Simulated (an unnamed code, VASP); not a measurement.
# One calculation of B2F, two programs

```
B F
1.0
     2.95470    0.00000    0.00000
    -1.47735    2.55885    0.00000
     0.00000    0.00000    3.82123
B F
2 1
Direct
  0.33333 0.66667 0.50000
  0.66667 0.33333 0.50000
  0.00000 0.00000 0.00000
```

Alike in both runs: functional PBE; k mesh 6 × 6 × 6; occupations gaussian, width 0.1 eV; no spin polarisation.

The unnamed code relaxed the structure, and its values are those at the end. VASP's run is a single point on that final structure, the one shown.

|  | VASP | unnamed code |
| --- | --- | --- |
| version | VASP 6.6.1 | unnamed code |
| potentials or method | VASP PAW PBE potentials, release 64 (B, F) | scalar-relativistic, plane waves, PAW |
| plane-wave cutoff (eV) | 520 | 420 |
| valence electrons in the cell | 13 | 13 |

The unnamed code gave:

| Quantity | Value |
| --- | --- |
| gap on the k mesh at the Fermi level (eV) | none |
| pressure (GPa) | 0.1 |

Question: What did VASP give for the same quantities?

Answer: gap on the k mesh at the Fermi level (eV): none; pressure (GPa): -0.1.

A gap of «none» marks a metal or a gap that the smearing closes.

The k mesh is coarse, so the values compare programs but aren't converged.

Time and hardware:

- unnamed code: 6.5 s of wall time on 1 thread of an AMD EPYC 7R13 (Zen 3), started by `dft run input.yaml --threads 1 --pin off --max-ram 2560MiB --backend cpu --events-out ev --progress --plain --runs-dir out`.

Each run was timed once on a shared host, so it is rough. The unnamed code's time covers its whole relaxation, of 7 steps. The unnamed code was a development build. These times show the scale of the cost.
